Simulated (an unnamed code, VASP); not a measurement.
Two plane-wave programs on Ti3Al

```
Ti Al
1.0
     5.68713    0.00000    0.00000
    -2.84356    4.92520    0.00000
     0.00000    0.00000    4.60718
Ti Al
6 2
Direct
  0.83034 0.66067 0.25000
  0.16966 0.83034 0.75000
  0.33933 0.16966 0.25000
  0.16966 0.33933 0.75000
  0.83034 0.16966 0.25000
  0.66067 0.83034 0.75000
  0.33333 0.66667 0.25000
  0.66667 0.33333 0.75000
```

Alike in both runs: functional PBEsol; k mesh 9 × 9 × 8; occupations gaussian, width 0.1 eV; no spin polarisation.

The unnamed code relaxed the structure, and its values are those at the end. VASP's run is a single point on that final structure, the one shown.

|  | VASP | unnamed code |
| --- | --- | --- |
| version | VASP 6.6.1 | unnamed code |
| potentials or method | VASP PAW PBE potentials, release 64 (Ti_sv, Al) | scalar-relativistic, plane waves, PAW |
| plane-wave cutoff (eV) | 520 | 420 |
| valence electrons in the cell | 78 | 78 |

```tsv
	VASP	unnamed code	unnamed code less VASP
gap on the k mesh at the Fermi level (eV)	none	none	-
pressure (GPa)	0.1	0.0	-0.05
rms of the force components (eV/Å)	0.004	0.000	-0.0039
```

VASP's potentials were made for PBE, not for PBEsol, and the unnamed code warns of the same on its side. A gap of «none» marks a metal or a gap that the smearing closes. With one functional, cell and mesh, what is left measures potentials, basis and numerics.

Time and hardware:

- unnamed code: 50 s of wall time on 4 threads of an Intel Xeon Platinum 8259CL (Skylake/Cascade Lake), started by `dft run input.yaml --threads 4 --pin off --max-ram 10240MiB --backend cpu --events-out ev --progress --plain --runs-dir out`.

Each run was timed once on a shared host, so it is rough. The unnamed code's time covers its whole relaxation, of 6 steps. The unnamed code was a development build. These times show the scale of the cost.
